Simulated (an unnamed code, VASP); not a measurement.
SiO2: VASP beside the unnamed code

```
Si O
1.0
     5.02014    0.00000    0.00000
    -2.51007    4.78233    0.00000
     0.00000    0.00000    5.50896
Si O
3 6
Direct
  0.47651 0.00000 0.33333
  0.00000 0.47651 0.66667
  0.52349 0.52349 0.00000
  0.41446 0.25578 0.20544
  0.74422 0.15869 0.53877
  0.84131 0.58554 0.87211
  0.25578 0.41446 0.79456
  0.15869 0.74422 0.46123
  0.58554 0.84131 0.12789
```

Change from the starting cell: strain +0.1000 x Voigt [0, 1, 0, 0, 0, 0], atoms carried along.

Alike in both runs: task single point; functional PBE; k mesh 6 × 6 × 4; occupations gaussian, width 0.05 eV; no spin polarisation.

```csv
,VASP,unnamed code
version,VASP 6.6.1,unnamed code
potentials or method,"VASP PAW PBE potentials, release 64 (Si, O)","scalar-relativistic, plane waves, PAW"
plane-wave cutoff (eV),600,420
valence electrons in the cell,48,48
```

```csv
,VASP,unnamed code,unnamed code less VASP
gap on the k mesh at the Fermi level (eV),4.64,4.65,+0.009
least direct gap on the mesh (eV),4.90,4.91,+0.006
pressure (GPa),-13.7,-13.5,+0.18
"traceless stress, the component that is largest in VASP (GPa)",-11.24,-11.16,+0.083
rms of the force components (eV/Å),0.803,0.793,-0.0103
```

Atom by atom the forces differ by 0.012 eV/Å (rms over components).

How long it took:

- unnamed code: 5.9 s of wall time on 2 threads of an Intel Xeon 6975P-C (Granite Rapids), started by `dft run input.yaml --threads 2 --pin off --max-ram 5120MiB --backend cpu --events-out ev --progress --plain --runs-dir out`.

Each time is that of a single run on a host shared with other jobs, which can slow it. A run may also have computed things that aren't shown. The unnamed code was a development build. These times show the scale of the cost.
